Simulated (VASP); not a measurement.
# BN (Fmm2) in VASP: further runs

Runs on BN. Level: PBEsol. Tasks: elastic constants, vibrations by perturbation theory.

All numbers are computed with VASP 6.6.1; they aren't measurements. Logs are shortened: lines on timing, memory, paths and dates and some standing lists are left out, and cuts for length are marked.

**1. The cell of the first run**

It takes space group Fmm2 (No. 42, orthorhombic). Conventional cell: a = 2.505 Å, b = 7.139 Å, c = 4.336 Å, α = 90.00°, β = 90.00°, γ = 90.00°. B (site symmetry mm2) has 3 N at 1.45 Å within 1.9 Å. N (site symmetry mm2) has 3 B at 1.45 Å within 1.9 Å.

**2. Elastic constants, PBEsol**

INCAR

```
ALGO = Normal
EDIFF = 1E-8
ENCUT = 600
GGA = PS
IBRION = 6
ISIF = 3
ISMEAR = 0
LASPH = T
LCHARG = F
LREAL = F
LWAVE = F
NBANDS = 11
NELM = 60
NFREE = 2
NSW = 1
POTIM = 0.015
PREC = Accurate
SIGMA = 0.01
```

KPOINTS

```
k-points
0
Gamma
  2 2 2
```

POSCAR

```
BN
1.0
    0.0000000000      3.5696232217      2.1677973122
    1.2524391564      0.0000000000      2.1677973122
    1.2524391564      3.5696232217      0.0000000000
B N
1 1
Direct
    0.0000655587      0.0000655587      0.9999344413
    0.6666344313      0.6666344313      0.3333655687
```

Potentials or basis: VASP PAW PBE potentials, release 64 (B, N).

On the command line:

```
> cat potpaw_PBE.64/B/POTCAR potpaw_PBE.64/N/POTCAR > POTCAR
> mpirun -np 1 vasp_std > vasp.out
```

OUTCAR:

```text
EDIFF = 1E-8
   ENCUT = 600
   GGA = PS
   IBRION = 6
   ISIF = 3
   ISMEAR = 0
   LASPH = T
   LREAL = F
   NELM = 60
   NFREE = 2
   NSW = 1
   POTIM = 0.015
   PREC = Accurate

 ion  position               nearest neighbor table
   1  0.000  0.000  1.000-   2 1.45   2 1.45   2 1.45
   2  0.667  0.667  0.333-   1 1.45   1 1.45   1 1.45

  LATTYP: Found a face centered orthorhombic cell.
 ALAT       =     2.5048783128
 B/A-ratio  =     1.7308603784
 C/A-ratio  =     2.8501370334

  Lattice vectors:

 A1 = (   0.0000000000,   3.5696232217,   2.1677973122)
 A2 = (  -1.2524391564,   3.5696232217,   0.0000000000)
 A3 = (  -1.2524391564,   0.0000000000,   2.1677973122)

Analysis of symmetry for initial positions (statically):
=====================================================================
 Subroutine PRICEL returns:
 Original cell was already a primitive cell.

 Routine SETGRP: Setting up the symmetry group for a
 face centered orthorhombic supercell.

 Subroutine GETGRP returns: Found  4 space group operations
 (whereof  4 operations were pure point group operations)
 out of a pool of  8 trial point group operations.

The static configuration has the point symmetry C_2v.

Analysis of symmetry for dynamics (positions and initial velocities):
=====================================================================
 Subroutine PRICEL returns:
 Original cell was already a primitive cell.

 Routine SETGRP: Setting up the symmetry group for a
 face centered orthorhombic supercell.

 Subroutine GETGRP returns: Found  4 space group operations
 (whereof  4 operations were pure point group operations)
 out of a pool of  8 trial point group operations.

The dynamic configuration has the point symmetry C_2v.

 Subroutine INISYM returns: Found  4 space group operations
 (whereof  4 operations are pure point group operations),
 and found     1 'primitive' translations

----------------------------------------------------------------------------------------

                                     Primitive cell
[... 307 lines left out ...]
  ext. energy  EPLUGINS =         0.00000000
  ---------------------------------------------------
  free energy    TOTEN  =       -16.68019221 eV

  energy without entropy =      -16.68019221  energy(sigma->0) =      -16.68019221

 E-fermi :   1.6406     XC(G=0):  -9.6878

 val. band max:        1.5088306091   @ k =   0.5000   0.5000   0.0000
 cond. band min:       5.7827331754   @ k =   0.0000   0.5000   0.5000
 fundamental gap:      4.2739025663
 Fermi energy:         1.6406158343

 k-point     1 :       0.0000    0.0000    0.0000
  band No.  band energies     occupation
      1     -15.7039      2.00000
      2      -2.5723      2.00000
      3       0.6349      2.00000
      4       0.9866      2.00000
      5       6.4463      0.00000
      6      13.1565      0.00000
      7      13.6927      0.00000
      8      14.9636      0.00000
      9      16.3013      0.00000
     10      27.1502      0.00000
     11      27.8479      0.00000
[... 83 lines left out ...]
  FREE ENERGIE OF THE ION-ELECTRON SYSTEM (eV)
  ---------------------------------------------------
  free  energy   TOTEN  =       -16.6801922145 eV

  energy  without entropy=      -16.6801922145  energy(sigma->0) =      -16.68019221

 INTERNAL STRAIN TENSORS FROM STRAINED CELLS
 ============================================

 INTERNAL STRAIN TENSOR FOR ION    1 for displacements in x,y,z  (eV/Angst):
          X           Y           Z          XY          YZ          ZX
  --------------------------------------------------------------------------------
  x     0.00000     0.00000     0.00000     0.00000     0.00000    14.77071
  y     0.00000     0.00000     0.00000     0.00000     0.02809     0.00000
  z    14.72630    -0.08675   -14.80154     0.00082     0.00004    -0.00054

 INTERNAL STRAIN TENSORS FROM DISPLACED ATOMS
 ============================================

 INTERNAL STRAIN TENSOR FOR ION    1 for displacements in x,y,z  (eV/Angst):
          X           Y           Z          XY          YZ          ZX
  --------------------------------------------------------------------------------
  x     0.00000     0.00000     0.00000     0.00000     0.00000    14.77879
  y     0.00000     0.00000     0.00000     0.00000     0.03042     0.00000
  z    14.68172    -0.08712   -14.73047     0.00000     0.00000     0.00000

 INTERNAL STRAIN TENSOR FOR ION    2 for displacements in x,y,z  (eV/Angst):
          X           Y           Z          XY          YZ          ZX
  --------------------------------------------------------------------------------
  x     0.00000     0.00000     0.00000     0.00000     0.00000   -14.77356
  y     0.00000     0.00000     0.00000     0.00000    -0.03111     0.00000
  z   -14.68074     0.08709    14.73107     0.00000     0.00000     0.00000

 Eigenvectors and eigenvalues of the dynamical matrix
 ----------------------------------------------------

   1 f  =   43.656725 THz   274.303294 2PiTHz 1456.231601 cm-1   180.549626 meV
             X         Y         Z           dx          dy          dz
      1.252439  3.569623  0.000284     0.751193    0.000000    0.000000
      1.252439  3.569623  2.890257    -0.660083    0.000000    0.000000
[... 21 lines left out ...]
   6 f/i=    0.000611 THz     0.003842 2PiTHz    0.020397 cm-1     0.002529 meV
             X         Y         Z           dx          dy          dz
      1.252439  3.569623  0.000284     0.000000    0.000000   -0.660099
      1.252439  3.569623  2.890257     0.000000    0.000000   -0.751179

--------------------------------------------------------------------------------------------------------

 ELASTIC MODULI CONTR FROM IONIC RELAXATION (kBar)
 Direction    XX          YY          ZZ          XY          YZ          ZX
 --------------------------------------------------------------------------------
 XX        -374.5911      2.2224    375.8552      0.0000      0.0000      0.0000
 YY           2.2224     -0.0132     -2.2299      0.0000      0.0000      0.0000
 ZZ         375.8552     -2.2299   -377.1235      0.0000      0.0000      0.0000
 XY           0.0000      0.0000      0.0000      0.0000      0.0000      0.0000
 YZ           0.0000      0.0000      0.0000      0.0000     -0.0049      0.0000
 ZX           0.0000      0.0000      0.0000      0.0000      0.0000   -379.3533
 --------------------------------------------------------------------------------

 TOTAL ELASTIC MODULI (kBar)
 Direction    XX          YY          ZZ          XY          YZ          ZX
 --------------------------------------------------------------------------------
 XX        8857.1577     -8.5917   1781.2538      0.0000      0.0000      0.0000
 YY          -8.5917    237.0633    -65.5383      0.0000      0.0000      0.0000
 ZZ        1781.2538    -65.5383   8891.3614      0.0000      0.0000      0.0000
 XY           0.0000      0.0000      0.0000    -26.7112      0.0000      0.0000
 YZ           0.0000      0.0000      0.0000      0.0000    -33.4104      0.0000
 ZX           0.0000      0.0000      0.0000      0.0000      0.0000   3549.8116
 --------------------------------------------------------------------------------
```

stdout:

```text
POSCAR found type information on POSCAR B N
 POSCAR found :  2 types and       2 ions
 scaLAPACK will be used
 -----------------------------------------------------------------------------
|                                                                             |
|                                                                             |
|     You enforced a specific xc type in the INCAR file but a different       |
|     I HOPE YOU KNOW WHAT YOU ARE DOING!                                     |
[... 48 lines left out ...]
 Finite differences progress:
 bond charge predicted
 Finite differences progress:
 bond charge predicted
 Finite differences progress:
 bond charge predicted
 Finite differences progress:
 bond charge predicted
 Finite differences progress:
 bond charge predicted
 Finite differences progress:
 bond charge predicted
 Finite differences progress:
```

It took 49 s on 1 thread of Intel Xeon Platinum 8488C (Sapphire Rapids), shared host; peak memory 0.15 GiB.

Results:

| Property | Result |
| --- | --- |
| Voigt bulk modulus | 247 GPa |
| Highest phonon frequency at Γ, LO-TO splitting left out | 1456 cm⁻¹ |

Phonon frequencies in cm⁻¹ (negative: imaginary):
```csv
q point,frequencies
"(0.000, 0.000, 0.000)",0 0 0 841 1456 1456
```

Elastic tensor in Voigt notation (GPa, in the Cartesian axes of the cell as first typed):
```
899   7 192   0   0   0
  7  26   1   0   0   0
192   1 902   0   0   0
  0   0   0  -3   0   0
  0   0   0   0 355   0
  0   0   0   0   0  -3
```

Clamped-ion elastic tensor (GPa):
```
937   7 154   0   0   0
  7  26   1   0   0   0
154   1 940   0   0   0
  0   0   0  -3   0   0
  0   0   0   0 393   0
  0   0   0   0   0  -3
```

Pressure term: the pressures along x, y and z are 13.4, 2.0 and 13.3 GPa, from the first "in kB" line of OUTCAR. VASP's IBRION = 6 tables leave the pressure out of the nine constants of the upper-left block (C11, C12, …, C33). This is a convention, and it matters only for a stressed cell: the moduli and the test of stability need the slopes of stress against strain, which include it. So each of those nine had the mean of the pressures along its two axes added, and the others, such as C44, are unchanged. For a stress that isn't hydrostatic this is approximate, and the constants may still be off by about 11 GPa. That makes C11 899 GPa in place of 886, and the Voigt bulk modulus 247 GPa in place of 238. The table in the OUTCAR excerpt is as VASP printed it.

Caveat: the k points lie up to 1.51 Å⁻¹ apart; the cell is under stress, which shifts elastic constants; the elastic tensor has a negative eigenvalue, so either the cell is unstable as it stands or the mesh is too thin; the PAW data sets were made with another functional, which shifts forces and pressure a little.

**3. Vibrations by perturbation theory, PBEsol**

INCAR

```
SYSTEM = BN
  PREC = Accurate
  ENCUT = 520
  EDIFF = 1E-8
  ISMEAR = 0
  SIGMA = 0.01
  LREAL = .FALSE.
  LASPH = .TRUE.
  NELM = 80
  ALGO = Normal
  ISIF = 2
  LWAVE = .FALSE.
  LCHARG = .TRUE.
  GGA = PS
  IBRION = 8
  NSW = 1
  LEPSILON = .TRUE.
```

KPOINTS

```
regular mesh
0
G
  12 12 12
  0 0 0
```

POSCAR is that of step 2.

Potentials or basis: VASP PAW PBE potentials, release 64 (B, N).

On the command line:

```
> cat potpaw_PBE.64/B/POTCAR potpaw_PBE.64/N/POTCAR > POTCAR
> mpirun -np 1 vasp_std > vasp.out
```

OUTCAR:

```text
SYSTEM = BN
   PREC = Accurate
   ENCUT = 520
   EDIFF = 1E-8
   ISMEAR = 0
   LREAL = .FALSE.
   LASPH = .TRUE.
   NELM = 80
   ISIF = 2
   GGA = PS
   IBRION = 8
   NSW = 1
   LEPSILON = .TRUE.

 ion  position               nearest neighbor table
   1  0.000  0.000  1.000-   2 1.45   2 1.45   2 1.45
   2  0.667  0.667  0.333-   1 1.45   1 1.45   1 1.45

  LATTYP: Found a face centered orthorhombic cell.
 ALAT       =     2.5048783128
 B/A-ratio  =     1.7308603784
 C/A-ratio  =     2.8501370334

  Lattice vectors:

 A1 = (   0.0000000000,   3.5696232217,   2.1677973122)
 A2 = (  -1.2524391564,   3.5696232217,   0.0000000000)
 A3 = (  -1.2524391564,   0.0000000000,   2.1677973122)

Analysis of symmetry for initial positions (statically):
=====================================================================
[... 580 lines left out ...]

 SECOND DERIVATIVES (NOT SYMMETRIZED)
 ------------------------------------
               1X          1Y          1Z          2X          2Y          2Z
  1X   -41.637092    0.000000    0.000000   41.637092    0.000000    0.000000
  1Y     0.000000  -12.976322    0.000000    0.000000   12.976322    0.000000
  1Z     0.000000    0.000000  -41.632738    0.000000    0.000000   41.632738
  2X    41.641246    0.000000    0.000000  -41.641246    0.000000    0.000000
  2Y     0.000000   12.975585    0.000000    0.000000  -12.975585    0.000000
  2Z     0.000000    0.000000   41.620514    0.000000    0.000000  -41.620514

 Eigenvectors and eigenvalues of the dynamical matrix
 ----------------------------------------------------

   1 f  =   40.843108 THz   256.624818 2PiTHz 1362.379447 cm-1   168.913447 meV
             X         Y         Z           dx          dy          dz
      1.252439  3.569623  0.000284     0.751172    0.000000    0.000000
      1.252439  3.569623  2.890257    -0.660107   -0.000000    0.000000
[... 21 lines left out ...]
   6 f/i=    0.002973 THz     0.018682 2PiTHz    0.099179 cm-1     0.012297 meV
             X         Y         Z           dx          dy          dz
      1.252439  3.569623  0.000284     0.000000    0.000000    0.660034
      1.252439  3.569623  2.890257     0.000000    0.000000    0.751236

--------------------------------------------------------------------------------------------------------

 MACROSCOPIC STATIC DIELECTRIC TENSOR IONIC CONTRIBUTION
 ------------------------------------------------------
           1.639463     0.000000     0.000000
           0.000000     0.260060     0.000000
           0.000000     0.000000     1.637613
 ------------------------------------------------------

 ELASTIC MODULI CONTR FROM IONIC RELAXATION (kBar)
 Direction    XX          YY          ZZ          XY          YZ          ZX
 --------------------------------------------------------------------------------
 XX        -336.6096      2.1477    335.7751      0.0000      0.0000      0.0000
 YY           2.1477     -0.0137     -2.1424      0.0000      0.0000      0.0000
 ZZ         335.7751     -2.1424   -334.9426      0.0000      0.0000      0.0000
 XY           0.0000      0.0000      0.0000      0.0000      0.0000      0.0000
 YZ           0.0000      0.0000      0.0000      0.0000     -0.0857      0.0000
 ZX           0.0000      0.0000      0.0000      0.0000      0.0000   -358.1621
 --------------------------------------------------------------------------------

 PIEZOELECTRIC TENSOR IONIC CONTR  for field in x, y, z        (C/m^2)
          XX          YY          ZZ          XY          YZ          ZX
  --------------------------------------------------------------------------------
  x     0.00000     0.00000     0.00000     0.00000     0.00000     0.72105
  y     0.00000     0.00000     0.00000     0.00000    -0.00444     0.00000
  z     0.69862    -0.00446    -0.69689     0.00000     0.00000     0.00000
```

stdout:

```text
POSCAR found type information on POSCAR B N
 POSCAR found :  2 types and       2 ions
 scaLAPACK will be used
 -----------------------------------------------------------------------------
|                                                                             |
|                                                                             |
[... 55 lines left out ...]
 first order change of Fermi-energy  -0.21809E-04
 force on displaced ion       2 direction 2 :   0.000 -12.976  -0.001
 Born effective charge ion    2 direction 2 :   0.000  -0.601  -0.000
 Linear response progress:
 first order change of Fermi-energy   0.73178E+00
 force on displaced ion       2 direction 3 :   0.000   0.000 -41.621
 Born effective charge ion    2 direction 3 :   0.000   0.000  -2.701
 Born effective charges drift removed
 Linear response finished
```

Wall time 8.8 min (1 thread of Intel Xeon Platinum 8375C at 2.90GHz (Ice Lake), shared host); peak memory 0.38 GiB.

Results:

* Electronic dielectric tensor (diagonal): 4.58, 2.42, 4.59
* Born charges (mean of the diagonal): B +2.00; N -2.00 e
* Highest phonon frequency at Γ, LO-TO splitting left out: 1362 cm⁻¹

Phonon frequencies in cm⁻¹ (negative: imaginary):
| q point | frequencies |
| --- | --- |
| (0.000, 0.000, 0.000) | 0 0 0 761 1362 1362 |

Electronic dielectric tensor:
```
4.58 0.00 0.00
0.00 2.42 0.00
0.00 0.00 4.59
```

Born effective charge tensors (e):
atom 1, B
```
2.70 0.00 0.00
0.00 0.60 0.00
0.00 0.00 2.70
```
atom 2, N
```
-2.70  0.00  0.00
 0.00 -0.60  0.00
 0.00  0.00 -2.70
```

Caveat: the PAW data sets were made with another functional, which shifts forces and pressure a little.
